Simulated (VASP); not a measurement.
Crystal: HfMo.

```
Hf Mo
1.0
     1.67120   -2.47247    0.00000
     1.67120    2.47247    0.00000
     0.00000    0.00000    4.44701
Hf Mo
1 1
Direct
  0.00000 0.00000 0.00000
  0.50000 0.50000 0.50000
```

Base run:

```yaml
Program: VASP 6.6.1
Functional: PBE
Potentials_or_basis: VASP PAW PBE potentials, release 64 (Hf_pv, Mo_sv)
Cutoff: 520 eV
k_mesh: 10 × 10 × 7
Occupations: fermi-dirac, width 0.05 eV
Spin: collinear spin
Starting_moments: "[0.9, 0.9] μB"
Fixed_moment: 1.8 μB
```

Its results: pressure 3.9 GPa; site moments Hf +0.57; Mo +0.82 μB.

Problem. The run is repeated on the same cell with these changes: fixed moment from 1.8 μB to 0.8 μB; moments at the start from [0.9, 0.9] to [0.4, 0.4]. What comes out?

Solution. Pressure 0.9 GPa; site moments Hf +0.30; Mo +0.30 μB.

Caveats: the total moment is fixed, so each spin has its own Fermi level and the state may be an excited one; the stress differs along the axes, from -0 to 8 GPa (at least some runs).

Run times: of two timed runs behind this (PBE single point; inputs of 2 atoms), the shorter took 75 s of wall time and the longer 85 s, on one MPI rank of Intel Xeon 6975P-C (Granite Rapids). Launch command: `mpirun -np 1 vasp_std > vasp.out`. The hosts were shared, so the times are rough.
